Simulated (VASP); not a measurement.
Wanted: the native input for a VASP 6.6.1 run.

```yaml
Task: single point
Functional: PBEsol
Potentials_or_basis: VASP PAW PBE potentials, release 64 (S, Mo_sv, Se)
Cutoff: 400 eV
k_mesh: 12 × 12 × 1
Occupations: gaussian, width 0.04 eV
Spin: no spin polarisation
Dipole_correction: yes
Further_INCAR_settings: ALGO = Normal; EDIFF = 1e-06; NBANDS = 20; NELMDL = -8
```

The structure of MoSeS (n.b) lies in POSCAR:

```
MoSeS
1.0
    3.2365698103      0.0000000000      0.0000000000
   -1.6182849051      2.8029516769      0.0000000000
    0.0000000000      0.0000000000     25.1600000000
S Mo Se
1 1 1
Direct
    0.3333333333      0.6666666667      0.5666139857
    0.6666666667      0.3333333333      0.6268293475
    0.3333333333      0.6666666667      0.6937901180
```

The input as run:

INCAR

```
PREC = Accurate
ENCUT = 400
EDIFF = 1E-6
ISMEAR = 0
SIGMA = 0.04
LREAL = False
LASPH = True
NELM = 120
ALGO = Normal
ISIF = 2
LWAVE = False
LCHARG = False
LDIPOL = True
IDIPOL = 3
DIPOL = 0.5 0.5 0.629
GGA = PS
NBANDS = 20
GGA_COMPAT = False
NELMDL = -8
```

KPOINTS

```
Automatic mesh
0
Gamma
  12 12 1
```

Potentials or basis: VASP PAW PBE potentials, release 64 (S, Mo_sv, Se).

Launch:

```bash
$ cat potpaw_PBE.64/S/POTCAR potpaw_PBE.64/Mo_sv/POTCAR potpaw_PBE.64/Se/POTCAR > POTCAR
$ mpirun -np 1 vasp_std > vasp.out
```

Results of the run:

| Quantity | Value |
| --- | --- |
| Largest force | 0.074 eV/Å |
| Band gap on the k mesh | 1.55 eV, indirect (least direct gap 1.59 eV) |

Caveat: the PAW data sets were made with another functional, which shifts forces and pressure a little.

Run time: 74 s on 1 thread of Intel(R) Xeon(R) 6975P-C (Granite Rapids), with other jobs on the host, peak memory 0.3 GiB.
